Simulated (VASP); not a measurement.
# S (Fddd) in VASP: a series of runs

Runs on S. Level: BLYP. Tasks: single point.

All numbers are computed with VASP 6.6.1; they aren't measurements. Logs are shortened: lines on timing, memory, paths and dates and some standing lists are left out, and cuts for length are marked.

## Step 1: The cell of the first run

Symmetry: Fddd, No. 70, orthorhombic system. The conventional cell has a = 14.840 Å, b = 17.702 Å, c = 31.769 Å, α = 90.00°, β = 90.00°, γ = 90.00°. S (site symmetry 1) has 2 S at 2.10 Å within 2.8 Å. S (site symmetry 1) has 2 S at 2.10 Å within 2.8 Å. Within 2.8 Å of S (site symmetry 1) lie 2 S at 2.10 Å. Within 2.8 Å of S (site symmetry 1) lie 2 S at 2.10 Å.

## Step 2: Single point, BLYP

Contents of INCAR:

```
  PREC = Accurate
  ENCUT = 520
  EDIFF = 1E-6
  ISMEAR = -1
  SIGMA = 0.05
  LREAL = Auto
  LASPH = True
  NELM = 60
  ALGO = Normal
  ISIF = 2
  LWAVE = False
  LCHARG = True
  GGA = B5
  ALDAX = 1.0
  AGGAX = 1.0
  AGGAC = 1.0
  ALDAC = 0.0
  LELF = True
  LVHAR = True
  NBANDS = 118
  LUSENCCL = False
```

Contents of KPOINTS:

```
regular mesh
0
Gamma
  3 3 3
```

Contents of POSCAR:

```
S
1.0
    0.0000000000      8.8509346579     15.8843463721
    7.4198708101      0.0000000000     15.8843463721
    7.4198708101      8.8509346579      0.0000000000
S
32
Direct
    0.3585057538      0.4376050617      0.5267356164
    0.6771535680      0.5267356164      0.4376050617
    0.5267356164      0.6771535680      0.3585057538
    0.4376050617      0.3585057538      0.6771535680
    0.5728464320      0.7232643836      0.8123949383
    0.7232643836      0.5728464320      0.8914942462
    0.8123949383      0.8914942462      0.5728464320
    0.8914942462      0.8123949383      0.7232643836
    0.2639418110      0.3327037759      0.5117984747
    0.8915559384      0.5117984747      0.3327037759
    0.5117984747      0.8915559384      0.2639418110
    0.3327037759      0.2639418110      0.8915559384
    0.3584440616      0.7382015253      0.9172962241
    0.7382015253      0.3584440616      0.9860581890
    0.9172962241      0.9860581890      0.3584440616
    0.9860581890      0.9172962241      0.7382015253
    0.4084513540      0.3051433429      0.4420463589
    0.8443589441      0.4420463589      0.3051433429
    0.4420463589      0.8443589441      0.4084513540
    0.3051433429      0.4084513540      0.8443589441
    0.4056410559      0.8079536411      0.9448566571
    0.8079536411      0.4056410559      0.8415486460
    0.9448566571      0.8415486460      0.4056410559
    0.8415486460      0.9448566571      0.8079536411
    0.8295710001      0.6563744731      0.2103910114
    0.6563744731      0.8295710001      0.3036635154
    0.2103910114      0.3036635154      0.8295710001
    0.3036635154      0.2103910114      0.6563744731
    0.5936255269      0.4204289999      0.9463364846
    0.0396089886      0.9463364846      0.4204289999
    0.9463364846      0.0396089886      0.5936255269
    0.4204289999      0.5936255269      0.0396089886
```

Potentials or basis: VASP PAW PBE potentials, release 64 (S).

The run is started by

```console
$ cat potpaw_PBE.64/S/POTCAR > POTCAR
$ mpirun -np 1 vasp_std > vasp.out
```

OUTCAR:

```text
PREC = Accurate
   ENCUT = 520
   EDIFF = 1E-6
   ISMEAR = -1
   LREAL = Auto
   LASPH = True
   NELM = 60
   ISIF = 2
   GGA = B5

 ion  position               nearest neighbor table
   1  0.359  0.438  0.527-   4 2.10  17 2.10
   2  0.677  0.527  0.438-   3 2.10  18 2.10
   3  0.527  0.677  0.359-   2 2.10  19 2.10
   4  0.438  0.359  0.677-   1 2.10  20 2.10
   5  0.573  0.723  0.812-   6 2.10  21 2.10
   6  0.723  0.573  0.891-   5 2.10  22 2.10
[... 24 lines left out ...]
  31  0.946  0.040  0.594-  16 2.10  30 2.10
  32  0.420  0.594  0.040-  13 2.10  29 2.10

  LATTYP: Found a face centered orthorhombic cell.
 ALAT       =    14.8397416202
 B/A-ratio  =     1.1928691057
 C/A-ratio  =     2.1407847628

  Lattice vectors:

 A1 = (   0.0000000000,   8.8509346579,  15.8843463721)
 A2 = (   7.4198708101,   0.0000000000,  15.8843463721)
 A3 = (   7.4198708101,   8.8509346579,   0.0000000000)

Analysis of symmetry for initial positions (statically):
=====================================================================
 Subroutine PRICEL returns:
 Original cell was already a primitive cell.

 Routine SETGRP: Setting up the symmetry group for a
 face centered orthorhombic supercell.

 Subroutine GETGRP returns: Found  8 space group operations
 (whereof  4 operations were pure point group operations)
 out of a pool of  8 trial point group operations.

The static configuration has the point symmetry D_2 .
 The point group associated with its full space group is D_2h.

Analysis of symmetry for dynamics (positions and initial velocities):
=====================================================================
 Subroutine PRICEL returns:
 Original cell was already a primitive cell.

 Routine SETGRP: Setting up the symmetry group for a
 face centered orthorhombic supercell.

 Subroutine GETGRP returns: Found  8 space group operations
 (whereof  4 operations were pure point group operations)
 out of a pool of  8 trial point group operations.

The dynamic configuration has the point symmetry D_2 .
 The point group associated with its full space group is D_2h.

 Subroutine INISYM returns: Found  8 space group operations
 (whereof  4 operations are pure point group operations),
 and found     1 'primitive' translations

----------------------------------------------------------------------------------------
[... 139 lines left out ...]
   NSW    =      0    number of steps for IOM
   IBRION =     -1    ionic relax: 0-MD 1-quasi-New 2-CG
   NFREE  =      0    steps in history (QN), initial steepest desc. (CG)
   ISIF   =      2    stress and relaxation
   ISYM   =      2    0-nonsym 1-usesym 2-fastsym
   POTIM  = 0.5000    time-step for ionic-motion
   TEBEG  =    0.0;   TEEND  =   0.0 temperature during run
   PSTRESS=    0.0 pullay stress
   NELECT =     192.0000    total number of electrons
   NUPDOWN=      -1.0000    fix difference up-down
   EMIN   =  10.00;   EMAX   =-10.00  energy-range for DOS
   EFERMI =   0.00;   METHOD = LEGACY
   ISMEAR =    -1;   SIGMA  =   0.05  broadening in eV -4-tet -1-fermi 0-gaus
   EFERMI_NEDOS =   21; number of points for ismear=-14 and -15
   IALGO  =     38    algorithm
   IMIX   =      4    mixing-type and parameters
     AMIX     =   0.40;   BMIX     =  1.00
     AMIX_MAG =   1.60;   BMIX_MAG =  1.00
  volume/ion in A,a.u.               =      65.20       439.98
  Fermi-wavevector in a.u.,A,eV,Ry     =   0.739118  1.396730  7.432795  0.546295
  Thomas-Fermi vector in A             =   1.833204
   LORBIT       =      0    0 simple, 1 ext, 2 COOP (PROOUT), +10 PAW based schemes
   GGA     = B5    functional components
   LHFCALC =     F    Hartree Fock is set to
   AEXX    =    0.0000 exact exchange contribution
   IVDW    =     0    specifies the selected vdW correction
   LEPSILON=     F    determine dielectric tensor
   LRPA    =     F    only Hartree local field effects (RPA)
 non-spin polarized calculation
  energy-cutoff  :      520.00
  volume of cell :     2086.34
 maximum number of plane-waves:     56253
 NGX is ok and might be reduce to   140

 number of electron     191.9999994 magnetization

 Free energy of the ion-electron system (eV)
  ---------------------------------------------------
  ext. energy  EPLUGINS =         0.00000000
  ---------------------------------------------------
  free energy    TOTEN  =      -118.05480756 eV

  energy without entropy =     -118.05480756  energy(sigma->0) =     -118.05480756

 E-fermi :  -1.8627     XC(G=0):  -4.2537

 val. band max:       -3.1091897815   @ k =   0.0000   0.0000   0.0000
 cond. band min:      -0.1744368442   @ k =   0.0000   0.0000   0.0000
 fundamental gap:      2.9347529373
 Fermi energy:        -1.8626800121

 k-point     1 :       0.0000    0.0000    0.0000
  band No.  band energies     occupation
      1     -18.2724      2.00000
      2     -18.2715      2.00000
      3     -18.2701      2.00000
      4     -18.2699      2.00000
      5     -17.5281      2.00000
      6     -17.5276      2.00000
[... 877 lines left out ...]
    107       0.2470      0.00000
    108       0.2552      0.00000
 [bands above 108 left out]

------------------------ aborting loop because EDIFF is reached ----------------------------------------

  FORCE on cell =-STRESS in cart. coord.  units (eV):
  Direction    XX          YY          ZZ          XY          YZ          ZX
  --------------------------------------------------------------------------------------
  -------------------------------------------------------------------------------------
  Total       -1.9905004     -2.1879660     -2.8028913      0.0000000      0.0000000      0.0000000
  in kB       -1.5285795     -1.6802207     -2.1524448      0.0000000      0.0000000      0.0000000
  external PRESSURE =      -1.7870816 kB  Pullay stress =       0.0000000 kB

 VOLUME and BASIS-vectors are now :
 -----------------------------------------------------------------------------
  energy-cutoff  :      520.00
  volume of cell :     2086.34
      direct lattice vectors                 reciprocal lattice vectors
     0.000000000  8.850934658 15.884346372    -0.067386618  0.056491209  0.031477531
     7.419870810  0.000000000 15.884346372     0.067386618 -0.056491209  0.031477531
     7.419870810  8.850934658  0.000000000     0.067386618  0.056491209 -0.031477531

 POSITION                                       TOTAL-FORCE (eV/Angst)
 -----------------------------------------------------------------------------------
      7.15528      7.83521     12.64570        -0.042838      0.081388     -0.067316
      7.15528      9.86666     19.12299        -0.042838     -0.081388      0.067316
      7.68446      7.83521     19.12299         0.042838      0.081388      0.067316
      7.68446      9.86666     12.64570         0.042838     -0.081388     -0.067316
     11.39439     12.26068     20.58787         0.042838      0.081388     -0.067316
     10.86522     14.29212     20.58787        -0.042838     -0.081388     -0.067316
[... 24 lines left out ...]
      4.69852     13.63010     15.66110        -0.084954      0.041529     -0.064978
      4.69852      4.07177     16.10759        -0.084954     -0.041529      0.064978
 -----------------------------------------------------------------------------------
    total drift:                                0.000005      0.000005      0.000009

  FREE ENERGIE OF THE ION-ELECTRON SYSTEM (eV)
  ---------------------------------------------------
  free  energy   TOTEN  =      -118.0548075581 eV

  energy  without entropy=     -118.0548075580  energy(sigma->0) =     -118.05480756
```

OSZICAR:

```text
N       E                     dE             d eps       ncg     rms          rms(c)
DAV:   1     0.152726726316E+04    0.15273E+04   -0.65478E+04  1912   0.122E+03
DAV:   2     0.142835762306E+03   -0.13844E+04   -0.13484E+04  2780   0.224E+02
[... 13 lines left out ...]
DAV:  16    -0.118054814168E+03   -0.88333E-05   -0.61763E-05  1984   0.334E-02    0.628E-03
DAV:  17    -0.118054810444E+03    0.37246E-05   -0.84864E-06  1872   0.118E-02    0.559E-03
DAV:  18    -0.118054804939E+03    0.55041E-05   -0.40075E-05  1920   0.259E-02    0.467E-03
DAV:  19    -0.118054806272E+03   -0.13321E-05   -0.46523E-05  1936   0.279E-02    0.234E-03
DAV:  20    -0.118054806503E+03   -0.23170E-06   -0.10523E-05  1856   0.140E-02    0.145E-03
DAV:  21    -0.118054808241E+03   -0.17373E-05   -0.98833E-06  1792   0.130E-02    0.747E-04
DAV:  22    -0.118054807558E+03    0.68250E-06   -0.38129E-06  1720   0.826E-03
   1 F= -.11805481E+03 E0= -.11805481E+03  d E =-.477914E-10
```

stdout:

```text
Offloading initialized ...    1 GPUs detected
 POSCAR found type information on POSCAR S
 POSCAR found :  1 types and      32 ions
 scaLAPACK will be used selectively (only on CPU)
 -----------------------------------------------------------------------------
|                                                                             |
|                                                                             |
|     You enforced a specific xc type in the INCAR file but a different       |
|     I HOPE YOU KNOW WHAT YOU ARE DOING!                                     |
|                                                                             |
 -----------------------------------------------------------------------------

 LDA part: xc-table for (Slater(with rela. corr.)+VWN5), standard interpolation
 POSCAR, INCAR and KPOINTS ok, starting setup
 FFT: planning ... GRIDC
 FFT: planning ... GRID_SOFT
 FFT: planning ... GRID
 WAVECAR not read
 entering main loop
```

It took 7.5 min on 1 × NVIDIA H100 80GB with 1 thread of AMD EPYC 7R13 (Zen 3), shared host; peak memory 3.4 GiB.

What came out:

```yaml
Free_energy: -118.0548 eV
Pressure: -0.2 GPa
Largest_force: 0.116 eV/Å
Band_gap_on_the_k_mesh: 2.93 eV
```

Forces on the atoms (eV/Å):
```
S   -0.043  0.081 -0.067
S   -0.043 -0.081  0.067
S    0.043  0.081  0.067
S    0.043 -0.081 -0.067
S    0.043  0.081 -0.067
S   -0.043 -0.081 -0.067
S   -0.043  0.081  0.067
S    0.043 -0.081  0.067
S   -0.021  0.111  0.027
S   -0.021 -0.111 -0.027
S    0.021  0.111 -0.027
S    0.021 -0.111  0.027
S    0.021  0.111  0.027
S   -0.021 -0.111  0.027
S   -0.021  0.111 -0.027
S    0.021 -0.111 -0.027
S    0.112 -0.009 -0.028
S    0.112  0.009  0.028
S   -0.112 -0.009  0.028
S   -0.112  0.009 -0.028
S   -0.112 -0.009 -0.028
S    0.112  0.009 -0.028
S    0.112 -0.009  0.028
S   -0.112  0.009  0.028
S    0.085  0.042 -0.065
S   -0.085 -0.042 -0.065
S   -0.085  0.042  0.065
S    0.085 -0.042  0.065
S    0.085  0.042  0.065
S    0.085 -0.042 -0.065
S   -0.085  0.042 -0.065
S   -0.085 -0.042  0.065
```

Caveat: this functional lacks dispersion, which holds the molecules together, so the pressure and a relaxed volume are unreliable; the PAW data sets were made with another functional, which shifts forces and pressure a little. A k mesh can miss the band edges.

## Step 3: Single point, BLYP

Contents of INCAR:

```
SYSTEM = S
PREC = Accurate
ENCUT = 520
EDIFF = 1E-7
ISMEAR = -1
SIGMA = 0.05
LREAL = Auto
LASPH = .True.
NELM = 60
ALGO = Normal
ISIF = 2
LWAVE = .False.
LCHARG = .False.
GGA = B5
ALDAX = 1.0
AGGAX = 1.0
AGGAC = 1.0
ALDAC = 0.0
NBANDS = 118
LUSENCCL = .False.
```

Contents of KPOINTS:

```
regular mesh
0
Gamma
  3 3 3
  0 0 0
```

POSCAR is that of step 2.

Potentials or basis: VASP PAW PBE potentials, release 64 (S).

The run is started by

```console
$ cat potpaw_PBE.64/S/POTCAR > POTCAR
$ mpirun -np 1 vasp_std > vasp.out
```

Wall time 8.9 min (1 × NVIDIA H100 80GB with 1 thread of AMD EPYC 7R13 (Zen 3), shared host); peak memory 3.3 GiB.

Results (log left out):

```yaml
Free_energy: -118.0548 eV
Pressure: -0.2 GPa
Largest_force: 0.116 eV/Å
Band_gap_on_the_k_mesh: 2.93 eV
```

Forces on the atoms (eV/Å):
```
S   -0.043  0.081 -0.067
S   -0.043 -0.081  0.067
S    0.043  0.081  0.067
S    0.043 -0.081 -0.067
S    0.043  0.081 -0.067
S   -0.043 -0.081 -0.067
S   -0.043  0.081  0.067
S    0.043 -0.081  0.067
S   -0.021  0.111  0.027
S   -0.021 -0.111 -0.027
S    0.021  0.111 -0.027
S    0.021 -0.111  0.027
S    0.021  0.111  0.027
S   -0.021 -0.111  0.027
S   -0.021  0.111 -0.027
S    0.021 -0.111 -0.027
S    0.112 -0.009 -0.028
S    0.112  0.009  0.028
S   -0.112 -0.009  0.028
S   -0.112  0.009 -0.028
S   -0.112 -0.009 -0.028
S    0.112  0.009 -0.028
S    0.112 -0.009  0.028
S   -0.112  0.009  0.028
S    0.085  0.042 -0.065
S   -0.085 -0.042 -0.065
S   -0.085  0.042  0.065
S    0.085 -0.042  0.065
S    0.085  0.042  0.065
S    0.085 -0.042 -0.065
S   -0.085  0.042 -0.065
S   -0.085 -0.042  0.065
```

Levels at points of the mesh, in eV from the valence-band top:
```tsv
k point	band 94	band 95	band 96	band 97	band 98	band 99
(0.00, 0.00, 0.00)	-0.16	-0.02	0.00	2.93	2.95	2.95
```

Caveat: this functional lacks dispersion, which holds the molecules together, so the pressure and a relaxed volume are unreliable; the PAW data sets were made with another functional, which shifts forces and pressure a little. A k mesh can miss the band edges.
